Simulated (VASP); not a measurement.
Wanted: the native input for a VASP 6.6.1 run.

| Quantity | Value |
| --- | --- |
| Task | single point |
| Functional | PBE |
| Potentials or basis | VASP PAW PBE potentials, release 64 (Ir) |
| Cutoff | 500 eV |
| k mesh | 14 × 14 × 14 |
| Occupations | fermi-dirac, width 0.05 eV |
| Spin | no spin polarisation |
| Dipole correction | no |
| Further INCAR settings | ALGO = Normal; EDIFF = 1e-06; NBANDS = 16 |

The structure of Ir lies in POSCAR:

```
Ir
1.0
    0.0000000000      2.7836296924      2.7836296924
    2.7836296924      0.0000000000      2.7836296924
    2.7836296924      2.7836296924      0.0000000000
Ir
2
Direct
    1.0000000000      1.0000000000      1.0000000000
    0.2500000000      0.2500000000      0.2500000000
```

This isn't the form of Ir at room conditions, which is fcc.

The input as run:

INCAR

```
SYSTEM = Ir
PREC = Accurate
ENCUT = 500
EDIFF = 1E-6
ISMEAR = -1
SIGMA = 0.05
LREAL = .FALSE.
LASPH = .TRUE.
NELM = 120
ALGO = Normal
ISIF = 2
LWAVE = .FALSE.
LCHARG = .FALSE.
GGA = PE
NBANDS = 16
GGA_COMPAT = .FALSE.
```

KPOINTS

```
Automatic mesh
0
G
  14 14 14
  0 0 0
```

Potentials or basis: VASP PAW PBE potentials, release 64 (Ir).

Launch:

```console
$ cat potpaw_PBE.64/Ir/POTCAR > POTCAR
$ mpirun -np 1 vasp_std > vasp.out
```

It gave:

- Pressure: -0.4 GPa
- Band gap on the k mesh: zero (bands 9 and 10 overlap by 1.54 eV)

Caveat: spin-orbit coupling is left out, which moves the levels of the heavy elements.

Wall time 64 s on 1 thread of Intel Xeon 8481C, on a shared host, peak memory 0.21 GiB.
